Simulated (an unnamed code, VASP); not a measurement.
**Two plane-wave programs on PbO**

```
CELL_PARAMETERS angstrom
3.61816 0.00000 0.00000
-1.80908 3.13342 0.00000
0.00000 0.00000 6.35155
ATOMIC_POSITIONS crystal
Pb 0.33333 0.66667 0.25000
Pb 0.66667 0.33333 0.75000
O 0.00000 0.00000 0.00000
O 0.00000 0.00000 0.50000
```

Alike in both runs: functional PBE; k mesh 10 × 10 × 6; occupations gaussian, width 0.05 eV; no spin polarisation.

The unnamed code relaxed the structure, and its values are those at the end. VASP's run is a single point on that final structure, the one shown.

|  | VASP | unnamed code |
| --- | --- | --- |
| version | VASP 6.6.1 | unnamed code |
| potentials or method | VASP PAW PBE potentials, release 64 (Pb_d, O) | scalar-relativistic, plane waves, PAW |
| plane-wave cutoff (eV) | 520 | 420 |
| valence electrons in the cell | 40 | 40 |

```csv
,VASP,unnamed code,unnamed code less VASP
gap on the k mesh at the Fermi level (eV),0.18,0.18,-0.001
least direct gap on the mesh (eV),0.20,0.19,-0.003
pressure (GPa),-0.1,0.0,+0.05
```

Spin-orbit coupling is off throughout.

Cost of the runs:

|  | unnamed code | VASP |
| --- | --- | --- |
| wall time | 31 s | not given |
| run on | 2 threads | 1 core |
| processor | Arm Neoverse V2 | Intel Xeon Platinum 8488C (Sapphire Rapids) |
| launch command | `dft run input.yaml --threads 2 --pin off --max-ram 2662MiB --backend cpu --events-out ev --progress --plain --runs-dir out` | `mpirun -np 1 vasp_std > vasp.out` |

Each time is that of a single run on a shared host, so it is rough. The unnamed code's time covers its whole relaxation, of 13 steps. The unnamed code was a development build. These times show the scale of the cost.
